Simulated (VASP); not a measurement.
A run of VASP 6.6.1 is set up as follows.

The input INCAR:

```
PREC     = Accurate       # precision mode
ENCUT    = 600            # plane-wave cutoff, eV
EDIFF    = 1E-6           # SCF threshold, eV
ISMEAR   = -1             # smearing method
SIGMA    = 0.05           # smearing width, eV
LREAL    = False          # projectors in reciprocal space
LASPH    = True           # aspherical terms in the spheres
NELM     = 120            # most SCF steps
ALGO     = Normal         # electronic algorithm
ISIF     = 2              # what is computed and relaxed
LWAVE    = False          # write WAVECAR
LCHARG   = False          # write CHGCAR
GGA      = PE             # functional
NBANDS   = 12             # bands
GGA_COMPAT= False
```

Contents of KPOINTS:

```
Automatic mesh
0
Gamma
  7 7 7
```

The input POSCAR:

```
Cu
1.0
    0.0000000000      1.8038500000      1.8038500000
    1.8038500000      0.0000000000      1.8038500000
    1.8038500000      1.8038500000      0.0000000000
Cu
1
Direct
    0.0000000000      0.0000000000      0.0000000000
```

Potentials or basis: VASP PAW PBE potentials, release 64 (Cu).

Command:

```bash
$ cat potpaw_PBE.64/Cu/POTCAR > POTCAR
$ mpirun -np 1 vasp_std > vasp.out
```

Task: What does it give for the band gap on the k mesh?

Result: Zero (an odd number of electrons rules out a gap without spin polarisation).

Task: What does it give for the pressure?

Result: 3.1 GPa.

Caveat: the k points lie up to 0.43 Å⁻¹ apart, too coarse for converged energies and pressures of a metal.

Timing: the PBE single point behind this took 3 s of wall time on one MPI rank of Intel Xeon (Emerald Rapids). The host was shared with other jobs, which can slow a run.
